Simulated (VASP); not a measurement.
BaTe: single point with PBEsol

BaTe:

```
Ba Te
1.0
     4.26247    0.00000    0.00000
     0.00000    4.26247    0.00000
     0.00000    0.00000    4.26247
Ba Te
1 1
Direct
  0.00000 0.00000 0.00000
  0.49492 0.49492 0.49492
```

```json
{"Program": "VASP 6.6.1", "Task": "single point", "Functional": "PBEsol", "Potentials or basis": "VASP PAW PBE potentials, release 64 (Ba_sv, Te)", "Cutoff": "520 eV", "k mesh": "6 × 6 × 6", "Occupations": "gaussian, width 0.05 eV", "Spin": "no spin polarisation"}
```

```json
{
  "Pressure": "-1.7 GPa",
  "Largest force": "0.028 eV/Å",
  "Band gap on the k mesh": "0.71 eV (least direct gap 0.89 eV)"
}
```

Forces on the atoms (eV/Å):
```
Ba  -0.016 -0.016 -0.016
Te   0.016  0.016  0.016
```

Levels at points of the mesh, in eV from the valence-band top:
```csv
k point,band 5,band 6,band 7,band 8,band 9,band 10,band 11,band 12
"(0.00, 0.00, 0.00)",-10.40,-0.38,-0.38,-0.38,0.71,0.71,2.21,4.53
"(0.50, 0.00, 0.00)",-9.65,-3.43,-0.88,-0.88,1.50,4.77,4.83,4.89
"(0.50, 0.50, 0.00)",-9.84,-2.06,-2.06,0.00,0.89,2.46,2.88,2.88
"(0.50, 0.50, 0.50)",-9.47,-2.92,-2.92,-2.92,4.64,4.65,4.65,6.26
```

It took 34 s on 1 thread of Intel(R) Xeon(R) Platinum 8375C CPU @ 2.90GHz (Ice Lake) (shared host), peak memory 0.19 GiB.

Caveat: semilocal functionals underestimate gaps, and a narrow one can read as zero; the PAW data sets were made with another functional, which shifts forces and pressure a little; spin-orbit coupling is left out, which moves the levels of the heavy elements. A k mesh can miss the band edges.
